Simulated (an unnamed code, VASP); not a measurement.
Ba4Sb2N: VASP beside the unnamed code

```
Ba N Sb
1.0
     0.00000    5.15313    0.00000
     5.15313    0.00000    0.00000
     2.57656    2.57656   -9.03811
Ba N Sb
4 1 2
Direct
  0.32751 0.32751 0.34498
  0.67249 0.67249 0.65502
  0.50000 0.00000 0.00000
  0.00000 0.50000 0.00000
  0.50000 0.50000 0.00000
  0.13680 0.13680 0.72640
  0.86320 0.86320 0.27360
```

Alike in both runs: task relaxation of cell and atoms; functional PBE; dispersion D4; k mesh 4 × 4 × 4; occupations gaussian, width 0.1184 eV; no spin polarisation.

|  | VASP | unnamed code |
| --- | --- | --- |
| version | VASP 6.6.1 | unnamed code |
| potentials or method | VASP PAW PBE potentials, release 64 (Ba_sv, N, Sb) | PAW plane waves |
| plane-wave cutoff (eV) | 600 | 420 |
| valence electrons in the cell | 55 | 75 |

|  | VASP | unnamed code | unnamed code less VASP |
| --- | --- | --- | --- |
| gap on the k mesh at the Fermi level, each at its own relaxed structure (eV) | none | none | - |
| relaxed volume (Å³/atom) | 36.45 | 35.78 | -0.668 |

A gap of «none» marks a metal or a gap that the smearing closes. VASP's potentials hold 55 valence electrons a cell and the unnamed code's 75, so a difference there can come from the potentials and not from the codes. The unnamed code's warnings: displaced walk ended near start symmetry, relaxation start displaced, relaxed geometry near dispersion switch.

Spin-orbit coupling is off throughout.

Time and hardware:

- unnamed code: 9.0 min of wall time on 1 thread of an Arm Neoverse V2, started by `dft run input.yaml --threads 1 --pin off --max-ram 2560MiB --backend cpu --events-out ev --progress --plain --runs-dir out`.

Each time is that of a single run on a host shared with other jobs, which can slow it. The unnamed code's time covers its whole relaxation, of 13 steps. The unnamed code was a development build. These times show the scale of the cost.
